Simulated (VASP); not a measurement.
The system is SnO2.

```
Sn O
1.0
     4.85076    0.00000    0.00000
     0.00000    4.85076    0.00000
     0.00000    0.00000    3.12392
Sn O
2 4
Direct
  0.00000 0.00000 0.00000
  0.50000 0.50000 0.50000
  0.30496 0.30496 0.00000
  0.80496 0.19504 0.50000
  0.19504 0.80496 0.50000
  0.69504 0.69504 0.00000
```

* Program: VASP 6.6.1
* Task: relaxation of cell and atoms
* Functional: PBE
* Potentials or basis: VASP PAW PBE potentials, release 64 (Sn_d, O)
* Cutoff: 600 eV
* k mesh: 6 × 6 × 8
* Occupations: gaussian, width 0.05 eV
* Spin: no spin polarisation

At the start: pressure 7.0 GPa; volume 12.25 Å³/atom.

Where does the relaxation end?

Over 7 steps the energy falls by 18.5 meV/atom and the volume is 12.60 Å³/atom (+2.9 %); space group P4_2/mnm (No. 136, to 0.1 Å) before and after.

The path:
```tsv
step	energy change (eV)	largest force (eV/Å)	pressure (GPa)	volume (Å³)
1	0.0000	0.0105	6.96	73.51
2	-0.0122	0.3423	-7.68	79.27
3	-0.0907	0.2115	-1.27	76.39
4	-0.1094	0.0379	-0.40	75.88
5	-0.1107	0.0226	-0.08	75.70
6	-0.1107	0.0272	-0.06	75.68
7	-0.1108	0.0068	0.02	75.63
```

Final structure:
```
Sn O
1.0
     4.82921    0.00000    0.00000
     0.00000    4.82921    0.00000
     0.00000    0.00000    3.24279
Sn O
2 4
Cartesian
  0.0000 0.0000 0.0000
  2.4146 2.4146 1.6214
  1.4806 1.4806 0.0000
  3.8952 0.9341 1.6214
  0.9341 3.8952 1.6214
  3.3487 3.3487 0.0000
```

Time and hardware: the PBE cell relaxation behind this (6 atoms in its input) took 8 min of wall time on one MPI rank of AMD EPYC 9R45 (Zen 5). Launch command: `mpirun -np 1 vasp_std > vasp.out`. The host was shared with other jobs, which can slow a run.
